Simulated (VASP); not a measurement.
# Sr4AuN3 (P4/mmm) in VASP: further runs

Runs on Sr4AuN3. Level: PBE. Tasks: single point.

All numbers are computed with VASP 6.6.1; they aren't measurements. Logs are shortened: lines on timing, memory, paths and dates and some standing lists are left out, and cuts for length are marked.

## (1) The cell of the first run

Symmetry: P4/mmm, No. 123, tetragonal system. Conventional cell: a = 4.885 Å, b = 4.885 Å, c = 8.157 Å, α = 90.00°, β = 90.00°, γ = 90.00°. Sr (site symmetry 2mm) has 4 N at 2.48 to 2.93 Å and 1 Sr at 3.23 Å within 3.3 Å. Within 2.7 Å of Au (site symmetry 4/mmm) lie 2 N at 2.05 Å. N (site symmetry 4mm) has 1 Au at 2.05 Å and 4 Sr at 2.48 Å within 2.7 Å. Within 4.1 Å of N (site symmetry 4/mmm) lie 8 Sr at 2.93 Å and 8 N at 4.01 Å.

## (2) Single point, PBE (24.33 Å³/atom)

Contents of INCAR:

```
PREC = Accurate
ENCUT = 700
EDIFF = 1E-6
ISMEAR = 0
SIGMA = 0.1
LREAL = F
LASPH = T
NELM = 120
ALGO = Normal
ISIF = 2
LWAVE = F
LCHARG = F
GGA = PE
NBANDS = 47
GGA_COMPAT = F
```

Contents of KPOINTS:

```
Automatic mesh
0
Gamma
  6 6 4
```

Contents of POSCAR:

```
Sr4AuN3
1.0
    4.8852359113      0.0000000000      0.0000000000
    0.0000000000      4.8852359113      0.0000000000
    0.0000000000      0.0000000000      8.1569127016
Sr Au N
4 1 3
Direct
    0.5000000000      0.0000000000      0.1978350741
    0.0000000000      0.5000000000      0.8021649259
    0.0000000000      0.5000000000      0.1978350741
    0.5000000000      0.0000000000      0.8021649259
    0.5000000000      0.5000000000      0.5000000000
    0.5000000000      0.5000000000      0.7507704166
    0.5000000000      0.5000000000      0.2492295834
    0.0000000000      0.0000000000      0.0000000000
```

Potentials or basis: VASP PAW PBE potentials, release 64 (Sr_sv, Au_sv_GW, N).

Launch:

```bash
$ cat potpaw_PBE.64/Sr_sv/POTCAR potpaw_PBE.64/Au_sv_GW/POTCAR potpaw_PBE.64/N/POTCAR > POTCAR
$ mpirun -np 1 vasp_std > vasp.out
```

OUTCAR:

```text
PREC = Accurate
   ENCUT = 700
   EDIFF = 1E-6
   ISMEAR = 0
   LREAL = F
   LASPH = T
   NELM = 120
   ISIF = 2
   GGA = PE

 ion  position               nearest neighbor table
   1  0.500  0.000  0.198-   7 2.48   7 2.48   8 2.93   8 2.93   4 3.23   3 3.45   3 3.45   3 3.45
                             3 3.45   5 3.47   5 3.47   2 4.73   2 4.73   2 4.73   2 4.73   4 4.93
   2  0.000  0.500  0.802-   6 2.48   6 2.48   8 2.93   8 2.93   3 3.23   4 3.45   4 3.45   4 3.45
                             4 3.45   5 3.47   5 3.47   1 4.73   1 4.73   1 4.73   1 4.73   3 4.93
   3  0.000  0.500  0.198-   7 2.48   7 2.48   8 2.93   8 2.93   2 3.23   1 3.45   1 3.45   1 3.45
                             1 3.45   5 3.47   5 3.47   4 4.73   4 4.73   4 4.73   4 4.73   2 4.93
   4  0.500  0.000  0.802-   6 2.48   6 2.48   8 2.93   8 2.93   1 3.23   2 3.45   2 3.45   2 3.45
                             2 3.45   5 3.47   5 3.47   3 4.73   3 4.73   3 4.73   3 4.73   1 4.93
   5  0.500  0.500  0.500-   6 2.05   7 2.05   3 3.47   4 3.47   1 3.47   2 3.47   1 3.47   4 3.47
                             2 3.47   3 3.47
   6  0.500  0.500  0.751-   5 2.05   4 2.48   2 2.48   4 2.48   2 2.48
   7  0.500  0.500  0.249-   5 2.05   3 2.48   1 2.48   1 2.48   3 2.48
   8  0.000  0.000  0.000-   1 2.93   2 2.93   3 2.93   4 2.93   2 2.93   3 2.93   1 2.93   4 2.93

  LATTYP: Found a simple tetragonal cell.
 ALAT       =     4.8852359113
 C/A-ratio  =     1.6697070213

  Lattice vectors:

 A1 = (   4.8852359113,   0.0000000000,   0.0000000000)
 A2 = (   0.0000000000,   4.8852359113,   0.0000000000)
 A3 = (   0.0000000000,   0.0000000000,   8.1569127016)

Analysis of symmetry for initial positions (statically):
=====================================================================
 Subroutine PRICEL returns:
 Original cell was already a primitive cell.

 Routine SETGRP: Setting up the symmetry group for a
 simple tetragonal supercell.

 Subroutine GETGRP returns: Found 16 space group operations
 (whereof 16 operations were pure point group operations)
 out of a pool of 16 trial point group operations.

The static configuration has the point symmetry D_4h.

Analysis of symmetry for dynamics (positions and initial velocities):
=====================================================================
 Subroutine PRICEL returns:
 Original cell was already a primitive cell.

 Routine SETGRP: Setting up the symmetry group for a
 simple tetragonal supercell.

 Subroutine GETGRP returns: Found 16 space group operations
 (whereof 16 operations were pure point group operations)
 out of a pool of 16 trial point group operations.

The dynamic configuration has the point symmetry D_4h.

 Subroutine INISYM returns: Found 16 space group operations
 (whereof 16 operations are pure point group operations),
 and found     1 'primitive' translations

----------------------------------------------------------------------------------------

                                     Primitive cell

  volume of cell :     194.6690

  direct lattice vectors                    reciprocal lattice vectors
     4.885235911  0.000000000  0.000000000     0.204698405  0.000000000  0.000000000
     0.000000000  4.885235911  0.000000000     0.000000000  0.204698405  0.000000000
     0.000000000  0.000000000  8.156912702     0.000000000  0.000000000  0.122595403

  length of vectors
     4.885235911  4.885235911  8.156912702     0.204698405  0.204698405  0.122595403

  position of ions in fractional coordinates (direct lattice)
     0.500000000  0.000000000  0.197835074
     0.000000000  0.500000000  0.802164926
     0.000000000  0.500000000  0.197835074
     0.500000000  0.000000000  0.802164926
     0.500000000  0.500000000  0.500000000
     0.500000000  0.500000000  0.750770417
     0.500000000  0.500000000  0.249229583
     0.000000000  0.000000000  0.000000000

  ion indices of the primitive-cell ions
   primitive index   ion index
                 1           1
                 2           2
                 3           3
                 4           4
                 5           5
                 6           6
                 7           7
                 8           8

----------------------------------------------------------------------------------------

 KPOINTS: Automatic mesh

Automatic generation of k-mesh.
 Grid dimensions read from file:
 generate k-points for:    6    6    4

 Generating k-lattice:

  Cartesian coordinates                     Fractional coordinates (reciprocal lattice)
     0.034116401  0.000000000  0.000000000     0.166666667  0.000000000  0.000000000
     0.000000000  0.034116401  0.000000000     0.000000000  0.166666667  0.000000000
     0.000000000  0.000000000  0.030648851     0.000000000  0.000000000  0.250000000

  Length of vectors
     0.034116401  0.034116401  0.030648851

  Shift w.r.t. Gamma in fractional coordinates (k-lattice)
     0.000000000  0.000000000  0.000000000

 Subroutine IBZKPT returns following result:
 ===========================================

 Found     30 irreducible k-points:

 Following reciprocal coordinates:
            Coordinates               Weight
  0.000000  0.000000  0.000000      1.000000
  0.166667  0.000000  0.000000      4.000000
  0.333333  0.000000  0.000000      4.000000
  0.500000  0.000000  0.000000      2.000000
  0.166667  0.166667  0.000000      4.000000
  0.333333  0.166667  0.000000      8.000000
[... 16 lines left out ...]
  0.333333  0.000000  0.500000      4.000000
  0.500000  0.000000  0.500000      2.000000
 [... further k-points ...]
   k-points           NKPTS =     30   k-points in BZ     NKDIM =     30   number of bands    NBANDS=     47
   number of dos      NEDOS =    301   number of ions     NIONS =      8
   total plane-waves  NPLWV = 123480
   dimension x,y,z NGX =    42 NGY =   42 NGZ =   70
   dimension x,y,z NGXF=    84 NGYF=   84 NGZF=  140
   ions per type =               4   1   3
   NGX,Y,Z   is equivalent  to a cutoff of  14.29, 14.29, 14.27 a.u.
   NGXF,Y,Z  is equivalent  to a cutoff of  28.59, 28.59, 28.53 a.u.
 SYSTEM =  unknown system
   PREC   = accura    normal or accurate (medium, high low for compatibility)
   ISTART =      0    job   : 0-new  1-cont  2-samecut
   ICHARG =      2    charge: 1-file 2-atom 10-const
   ISPIN  =      1    spin polarized calculation?
   LNONCOLLINEAR =      F non collinear calculations
   LSORBIT =      F    spin-orbit coupling
   LASPH  =      T    aspherical Exc in radial PAW
   ENCUT  =  700.0 eV  51.45 Ry    7.17 a.u.  10.54 10.54 17.60*2*pi/ulx,y,z
   NELM   =    120;   NELMIN=  2; NELMDL= -5     # of ELM steps
   EDIFF  = 0.1E-05   stopping-criterion for ELM
   LREAL  =      F    real-space projection
[... 7 lines left out ...]
   TEBEG  =    0.0;   TEEND  =   0.0 temperature during run
   PSTRESS=    0.0 pullay stress
   NELECT =      74.0000    total number of electrons
   NUPDOWN=      -1.0000    fix difference up-down
   EMIN   =  10.00;   EMAX   =-10.00  energy-range for DOS
   EFERMI =   0.00;   METHOD = LEGACY
   ISMEAR =     0;   SIGMA  =   0.10  broadening in eV -4-tet -1-fermi 0-gaus
   EFERMI_NEDOS =   21; number of points for ismear=-14 and -15
   IALGO  =     38    algorithm
   IMIX   =      4    mixing-type and parameters
     AMIX     =   0.40;   BMIX     =  1.00
     AMIX_MAG =   1.60;   BMIX_MAG =  1.00
  volume/ion in A,a.u.               =      24.33       164.21
  Fermi-wavevector in a.u.,A,eV,Ry     =   1.185914  2.241052 19.135117  1.406391
  Thomas-Fermi vector in A             =   2.322097
   LORBIT       =      0    0 simple, 1 ext, 2 COOP (PROOUT), +10 PAW based schemes
   GGA     = PE    functional components
   LHFCALC =     F    Hartree Fock is set to
   AEXX    =    0.0000 exact exchange contribution
   IVDW    =     0    specifies the selected vdW correction
   LEPSILON=     F    determine dielectric tensor
   LRPA    =     F    only Hartree local field effects (RPA)
 non-spin polarized calculation
 Gauss-broadening in eV      SIGMA  =   0.10
  energy-cutoff  :      700.00
  volume of cell :      194.67
 maximum number of plane-waves:      8231
   NGX = 21   NGY = 21   NGZ = 35

 number of electron      74.0000014 magnetization

 Free energy of the ion-electron system (eV)
  ---------------------------------------------------
  ext. energy  EPLUGINS =         0.00000000
  ---------------------------------------------------
  free energy    TOTEN  =       -36.42693178 eV

  energy without entropy =      -36.41296137  energy(sigma->0) =      -36.41994658

 E-fermi :   3.0866     XC(G=0):  -8.9209

 val. band max:        3.0420566278   @ k =   0.5000   0.0000   0.5000
 cond. band min:       3.0979408559   @ k =   0.1667   0.0000   0.5000
 fundamental gap:      0.0558842280
 Fermi energy:         3.0865975435

 k-point     1 :       0.0000    0.0000    0.0000
  band No.  band energies     occupation
      1    -102.9252      2.00000
      2     -54.4070      2.00000
      3     -54.1169      2.00000
      4     -54.1169      2.00000
      5     -32.1680      2.00000
      6     -32.0946      2.00000
[... 39 lines left out ...]
     46       7.3706      0.00000
     47       7.8150      0.00000

 k-point     2 :       0.1667    0.0000    0.0000
  band No.  band energies     occupation
      1    -102.9252      2.00000
      2     -54.4070      2.00000
      3     -54.1169      2.00000
      4     -54.1169      2.00000
      5     -32.1582      2.00000
      6     -32.0852      2.00000
[... 39 lines left out ...]
     46       7.2432      0.00000
     47       7.6052      0.00000

 k-point     3 :       0.3333    0.0000    0.0000
  band No.  band energies     occupation
      1    -102.9252      2.00000
      2     -54.4070      2.00000
      3     -54.1169      2.00000
      4     -54.1169      2.00000
      5     -32.1315      2.00000
      6     -32.0599      2.00000
[... 39 lines left out ...]
     46       7.2024      0.00000
     47       7.3473      0.00000

 k-point     4 :       0.5000    0.0000    0.0000
  band No.  band energies     occupation
      1    -102.9252      2.00000
      2     -54.4070      2.00000
      3     -54.1169      2.00000
      4     -54.1169      2.00000
      5     -32.0961      2.00000
      6     -32.0950      2.00000
[... 939 lines left out ...]
     46       6.6178      0.00000
     47       6.7927      0.00000

 k-point    23 :       0.3333    0.0000    0.5000
  band No.  band energies     occupation
      1    -102.9252      2.00000
      2     -54.4070      2.00000
      3     -54.1169      2.00000
      4     -54.1169      2.00000
      5     -32.1311      2.00000
      6     -32.0599      2.00000
[... 39 lines left out ...]
     46       6.8143      0.00000
     47       6.9660      0.00000

 k-point    24 :       0.5000    0.0000    0.5000
  band No.  band energies     occupation
      1    -102.9252      2.00000
      2     -54.4070      2.00000
      3     -54.1169      2.00000
      4     -54.1169      2.00000
      5     -32.0956      2.00000
      6     -32.0947      2.00000
[... 39 lines left out ...]
     46       6.6255      0.00000
     47       7.2295      0.00000

 [... further k-points ...]

------------------------ aborting loop because EDIFF is reached ----------------------------------------

  FORCE on cell =-STRESS in cart. coord.  units (eV):
  Direction    XX          YY          ZZ          XY          YZ          ZX
  --------------------------------------------------------------------------------------
  -------------------------------------------------------------------------------------
  Total        2.0069070      2.0069070      1.6763914      0.0000000      0.0000000      0.0000000
  in kB       16.5173714     16.5173714     13.7971410      0.0000000      0.0000000      0.0000000
  external PRESSURE =      15.6106279 kB  Pullay stress =       0.0000000 kB

 VOLUME and BASIS-vectors are now :
 -----------------------------------------------------------------------------
  energy-cutoff  :      700.00
  volume of cell :      194.67
      direct lattice vectors                 reciprocal lattice vectors
     4.885235911  0.000000000  0.000000000     0.204698405  0.000000000  0.000000000
     0.000000000  4.885235911  0.000000000     0.000000000  0.204698405  0.000000000
     0.000000000  0.000000000  8.156912702     0.000000000  0.000000000  0.122595403

 POSITION                                       TOTAL-FORCE (eV/Angst)
 -----------------------------------------------------------------------------------
      2.44262      0.00000      1.61372        -0.000000      0.000000     -0.002970
      0.00000      2.44262      6.54319        -0.000000     -0.000000      0.002970
      0.00000      2.44262      1.61372        -0.000000     -0.000000     -0.002970
      2.44262      0.00000      6.54319         0.000000      0.000000      0.002970
      2.44262      2.44262      4.07846        -0.000000      0.000000     -0.000000
      2.44262      2.44262      6.12397         0.000000     -0.000000     -0.010174
      2.44262      2.44262      2.03294        -0.000000     -0.000000      0.010174
      0.00000      0.00000      0.00000        -0.000000      0.000000     -0.000000
 -----------------------------------------------------------------------------------
    total drift:                                0.000000     -0.000000     -0.000000

  FREE ENERGIE OF THE ION-ELECTRON SYSTEM (eV)
  ---------------------------------------------------
  free  energy   TOTEN  =       -36.4269317812 eV

  energy  without entropy=      -36.4129613740  energy(sigma->0) =      -36.41994658
```

It took 11 min on 1 thread of AMD EPYC 7R43 (Zen 3), shared host; peak memory 0.56 GiB.

Results:

| Property | Result |
| --- | --- |
| Free energy | -36.4269 eV |
| Pressure | 1.6 GPa |
| Largest force | 0.010 eV/Å |
| Band gap on the k mesh | zero (bands 37 and 38 overlap by 0.30 eV) |

Forces on the atoms (eV/Å):
```
Sr   0.000  0.000 -0.003
Sr   0.000  0.000  0.003
Sr   0.000  0.000 -0.003
Sr   0.000  0.000  0.003
Au   0.000  0.000  0.000
N    0.000  0.000 -0.010
N    0.000  0.000  0.010
N    0.000  0.000  0.000
```

Caveat: spin-orbit coupling is left out, which moves the levels of the heavy elements.

## (3) Single point, PBE (22.83 Å³/atom)

This run uses another cell than the first one, of 22.83 Å³/atom.

Contents of INCAR:

```
PREC = Accurate ; ENCUT = 700
EDIFF = 1E-6 ; ISMEAR = 0
SIGMA = 0.1 ; LREAL = F
LASPH = T ; NELM = 120
ALGO = Normal ; ISIF = 2
LWAVE = F ; LCHARG = F
GGA = PE ; NBANDS = 47
GGA_COMPAT = F
```

KPOINTS is that of step 2.

Contents of POSCAR:

```
Sr4AuN3
1.0
    4.8280658141      0.0000000000      0.0000000000
    0.0000000000      4.8280658141      0.0000000000
    0.0000000000      0.0000000000      7.8346606661
Sr Au N
4 1 3
Direct
    0.5000000000      0.0000000000      0.1996059779
    0.0000000000      0.5000000000      0.8003940221
    0.0000000000      0.5000000000      0.1996059779
    0.5000000000      0.0000000000      0.8003940221
    0.5000000000      0.5000000000      0.5000000000
    0.5000000000      0.5000000000      0.7583021884
    0.5000000000      0.5000000000      0.2416978116
    0.0000000000      0.0000000000      0.0000000000
```

Potentials or basis: VASP PAW PBE potentials, release 64 (Sr_sv, Au_sv_GW, N).

Launch:

```bash
$ cat potpaw_PBE.64/Sr_sv/POTCAR potpaw_PBE.64/Au_sv_GW/POTCAR potpaw_PBE.64/N/POTCAR > POTCAR
$ mpirun -np 1 vasp_std > vasp.out
```

It took 5.3 min on 1 thread of AMD EPYC 9R45 (Zen 5), shared host; peak memory 0.56 GiB.

The run converged. Its results:

```
Free energy            : -36.1844 eV
Pressure               : 4.9 GPa
Largest force          : 0.010 eV/Å
Band gap on the k mesh : zero (bands 37 and 38 overlap by 0.56 eV)
```

Forces in eV/Å, atoms in the order of the input:
```
Sr   0.000  0.000  0.000
Sr   0.000  0.000  0.000
Sr   0.000  0.000  0.000
Sr   0.000  0.000  0.000
Au   0.000  0.000  0.000
N    0.000  0.000 -0.010
N    0.000  0.000  0.010
N    0.000  0.000  0.000
```

Stress tensor (GPa, compression positive):
```
5.06 0.00 0.00
0.00 5.06 0.00
0.00 0.00 4.69
```

Levels at points of the mesh, in eV from the Fermi level:
| k point | band 34 | band 35 | band 36 | band 37 | band 38 | band 39 | band 40 | band 41 |
| --- | --- | --- | --- | --- | --- | --- | --- | --- |
| (0.00, 0.00, 0.00) | -1.18 | -1.18 | 0.22 | 0.22 | 0.52 | 1.49 | 1.67 | 2.25 |
| (0.50, 0.00, 0.00) | -1.59 | -1.50 | -1.24 | -0.58 | -0.05 | 2.05 | 2.07 | 2.33 |
| (0.50, 0.50, 0.00) | -1.54 | -1.53 | -1.53 | -1.04 | 0.69 | 0.69 | 0.77 | 2.03 |
| (0.00, 0.00, 0.50) | -1.27 | -1.27 | 0.19 | 0.19 | 1.00 | 1.62 | 1.93 | 2.03 |
| (0.50, 0.00, 0.50) | -1.52 | -1.46 | -1.38 | -0.17 | -0.13 | 1.96 | 2.95 | 2.95 |
| (0.50, 0.50, 0.50) | -2.05 | -1.27 | -1.27 | -1.04 | 0.98 | 0.98 | 1.06 | 1.98 |

Caveat: the cell stands under pressure; spin-orbit coupling is left out, which moves the levels of the heavy elements.

The gap in the log of VASP goes by the Fermi energy; the results here count the filled bands.